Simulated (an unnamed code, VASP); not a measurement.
# Te2Mo in VASP and in the unnamed code

The input INCAR:

```
SYSTEM = Te2Mo
PREC     = Accurate       ! precision mode
ENCUT    = 520            ! plane-wave cutoff, eV
EDIFF    = 1E-6           ! SCF threshold, eV
ISMEAR   = 0              ! smearing method
SIGMA    = 0.05           ! smearing width, eV
LREAL    = .FALSE.        ! projectors in reciprocal space
LASPH    = .TRUE.         ! aspherical terms in the spheres
NELM     = 60             ! most SCF steps
ALGO     = Normal         ! electronic algorithm
ISIF     = 2              ! what is computed and relaxed
LWAVE    = .FALSE.        ! write WAVECAR
LCHARG   = .TRUE.         ! write CHGCAR
LELF     = .TRUE.         ! ELF
LVHAR    = .TRUE.       
NBANDS   = 20             ! bands
```

Contents of KPOINTS:

```
Automatic mesh
0
G
  12 12 2
  0 0 0
```

Contents of POSCAR:

```
Te2Mo
1.0
    3.5358789820      0.0000000000      0.0000000000
   -1.7679394910      3.0021186501      0.0000000000
    0.0000000000      0.0000000000     17.5198113284
Te Mo
2 1
Direct
    0.3333333333      0.6666666667      0.8975342416
    0.3333333333      0.6666666667      0.1024657584
    0.0000000000      0.0000000000      0.0000000000
```

Input for the unnamed code:

```yaml
crystal:
  lattice:
    - [3.535878982, 0.0, 0.0]
    - [-1.767939491, 3.0021186501, 0.0]
    - [0.0, 0.0, 17.5198113284]
  atoms:
    - { symbol: Te, position: [0.3333333333, 0.6666666667, 0.8975342416] }
    - { symbol: Te, position: [0.3333333333, 0.6666666667, 0.1024657584] }
    - { symbol: Mo, position: [0.0, 0.0, 0.0] }
basis:
  ecutwfc: 420
kpoints:
  mp_grid: { grid: [12, 12, 2] }
hamiltonian:
  xc: lda
scf:
  occupations: { method: gaussian, width: 0.05 }
output:
  forces: true
  stress: true
  eigenvalues: true
  write_density: true
  write_potential: true
  elf: true
  volumetric_format: npy
```

Change from the starting cell: strain +0.0200 x Voigt [1, 0, 0, 0, 0, 0], atoms carried along.

Alike in both runs: task single point; functional LDA; k mesh 12 × 12 × 2; occupations gaussian, width 0.05 eV; no spin polarisation.

|  | VASP | unnamed code |
| --- | --- | --- |
| version | VASP 6.6.1 | unnamed code |
| potentials or method | VASP PAW LDA potentials, release 64 (Te, Mo_sv) | scalar-relativistic, plane waves, PAW |
| plane-wave cutoff (eV) | 520 | 420 |
| valence electrons in the cell | 26 | 46 |

|  | VASP | unnamed code | unnamed code less VASP |
| --- | --- | --- | --- |
| gap on the k mesh at the Fermi level (eV) | 1.16 | 1.16 | -0.001 |
| least direct gap on the mesh (eV) | 1.16 | 1.16 | -0.001 |
| rms of the force components (eV/Å) | 0.087 | 0.108 | +0.0207 |

LDA's correlation is that of Perdew and Zunger in VASP and of Perdew and Wang (1992) in the unnamed code. Atom by atom the forces differ by 0.026 eV/Å (rms over components). VASP's potentials hold 26 valence electrons a cell and the unnamed code's 46, so a difference there can come from the potentials and not from the codes. The unnamed code's warnings: xc potential rough in thin density.

Neither program's run includes spin-orbit coupling.

Run times:

- unnamed code: 141 s of wall time on 1 thread of an AMD EPYC (Zen 3), started by `dft run input.yaml --threads 1 --pin off --max-ram 2560MiB --backend cpu --events-out ev --progress --plain --runs-dir out`.

Each run was timed once on a shared host, so it is rough. A run may also have computed things that aren't shown. The unnamed code was a development build. These times show the scale of the cost.
